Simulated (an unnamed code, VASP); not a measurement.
GaBiP4: VASP beside the unnamed code

```
Ga Bi P
1.0
     0.00000    3.79705    3.79705
     3.79705    0.00000    3.79705
     3.79705    3.79705    0.00000
Ga Bi P
1 1 4
Direct
  0.25000 0.25000 0.25000
  0.00000 0.00000 0.00000
  0.62577 0.12269 0.62577
  0.62577 0.62577 0.12269
  0.62577 0.62577 0.62577
  0.12269 0.62577 0.62577
```

Alike in both runs: task single point; functional PBE; k mesh 4 × 4 × 4; occupations gaussian, width 0.1 eV; no spin polarisation.

|  | VASP | unnamed code |
| --- | --- | --- |
| version | VASP 6.6.1 | unnamed code |
| potentials or method | VASP PAW PBE potentials, release 64 (Ga_d, Bi_d, P) | scalar-relativistic, plane waves, PAW |
| plane-wave cutoff (eV) | 520 | 420 |
| valence electrons in the cell | 48 | 48 |

|  | VASP | unnamed code | unnamed code less VASP |
| --- | --- | --- | --- |
| gap on the k mesh at the Fermi level (eV) | none | none | - |
| pressure (GPa) | 0.2 | 0.3 | +0.07 |
| rms of the force components (eV/Å) | 0.014 | 0.016 | +0.0018 |

Atom by atom the forces differ by 0.002 eV/Å (rms over components). A gap of «none» marks a metal or a gap that the smearing closes. The functional is the same, so the differences come from potentials, cutoffs and numerics.

Spin-orbit coupling is off throughout.

Cost of the runs:

|  | VASP | unnamed code |
| --- | --- | --- |
| wall time | not given | 2.3 s |
| run on | 1 core | 1 thread |
| processor | Intel Xeon 8259CL | Arm Neoverse V2 |
| launch command | `mpirun -np 1 vasp_std > vasp.out` | `dft run input.yaml --threads 1 --pin off --max-ram 2560MiB --backend cpu --events-out ev --progress --plain --runs-dir out` |

Each run was timed once on a shared host, so it is rough. A run may also have computed things that aren't shown. The unnamed code was a development build. These times show the scale of the cost.
